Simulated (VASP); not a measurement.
Runs of VASP 6.6.1 on NaCl. The structure is that of space group Fm-3m (No. 225), or close to it. The cells are those of the table. 

```csv
task,level,cell,grid for exact exchange (PRECFOCK),share of exact exchange,screening parameter,gap on the mesh (eV),pressure (GPa)
dielectric tensor,r2SCAN,"a = 4.083 Å, angles 60.0°, 2 atoms",-,-,-,5.65,-
single point,HSE06,"a = 3.805 Å, angles 60.0°, 2 atoms",Normal,0.25,0.2079 1/Å,(b),5.3
dielectric tensor,r2SCAN,"a = 4.122 Å, angles 60.0°, 2 atoms",-,-,-,5.54,-
dielectric tensor,r2SCAN,"a = 4.043 Å, angles 60.0°, 2 atoms",-,-,-,5.76,-
single point,HSE06,"a = 3.924 Å, angles 60.0°, 2 atoms",Normal,0.25,0.2079 1/Å,6.68,(a)
```

Alike in all rows: potentials or basis VASP PAW PBE potentials, release 64 (Na_pv, Cl); no spin polarisation; k mesh 6 × 6 × 6; cutoff (eV) 520; smearing gaussian 0.01 eV.

Problem. Estimate the missing entries.

Solution. (a) 1.6; (b) 7.12.

Caveats: the PAW data sets were made with another functional, which shifts forces and pressure a little; the cell stands under pressure (at least some runs).

Time and hardware: 5 timed runs behind this (inputs of 2 atoms) took 18 to 23 min of wall time each (median 23 min), on one MPI rank of AMD EPYC 7R13 (Zen 3) or Intel Xeon Platinum 8259CL (Skylake/Cascade Lake). Launch command: `mpirun -np 1 vasp_std > vasp.out`. The hosts were shared with other jobs.
